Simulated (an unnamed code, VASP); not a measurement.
## AgI in VASP and in the unnamed code

```
CELL_PARAMETERS angstrom
4.65084 0.00000 0.00000
-2.32542 4.02775 0.00000
0.00000 0.00000 7.59926
ATOMIC_POSITIONS crystal
Ag 0.33333 0.66667 0.00000
Ag 0.66667 0.33333 0.50000
I 0.33333 0.66667 0.37500
I 0.66667 0.33333 0.87500
```

Alike in both runs: task single point; functional PBE0; k mesh 6 × 6 × 2; no spin polarisation.

|  | VASP | unnamed code |
| --- | --- | --- |
| version | VASP 6.6.1 | unnamed code |
| potentials or method | VASP PAW PBE potentials, release 64 (Ag, I) | plane waves, PAW |
| plane-wave cutoff (eV) | 400 | 420 |
| occupations | gaussian, width 0.01 eV | fixed |
| valence electrons in the cell | 36 | 72 |

|  | VASP | unnamed code | unnamed code less VASP |
| --- | --- | --- | --- |
| gap on the k mesh at the Fermi level (eV) | 3.18 | 3.19 | +0.016 |
| pressure (GPa) | 0.2 | 0.4 | +0.25 |

VASP's potentials hold 36 valence electrons a cell and the unnamed code's 72, so a difference there can come from the potentials and not from the codes. The unnamed code's warnings: stress exchange threshold loose, stress scf threshold loose.

Spin-orbit coupling is off throughout.

Cost of the runs:

|  | VASP | unnamed code |
| --- | --- | --- |
| wall time | not given | 189 s |
| run on | 4 cores (one MPI rank each) | 2 threads |
| processor | Intel Xeon Platinum 8488C (Sapphire Rapids) | Arm Neoverse V1 |
| launch command | `mpirun -np 4 vasp_std > vasp.out` | `dft run input.yaml --threads 2 --pin off --max-ram 2211MiB --backend cpu --events-out ev --progress --plain --runs-dir out` |

Each time is that of a single run on a shared host, so it is rough. A run may also have computed things that aren't shown. The unnamed code was a development build. These times show the scale of the cost.
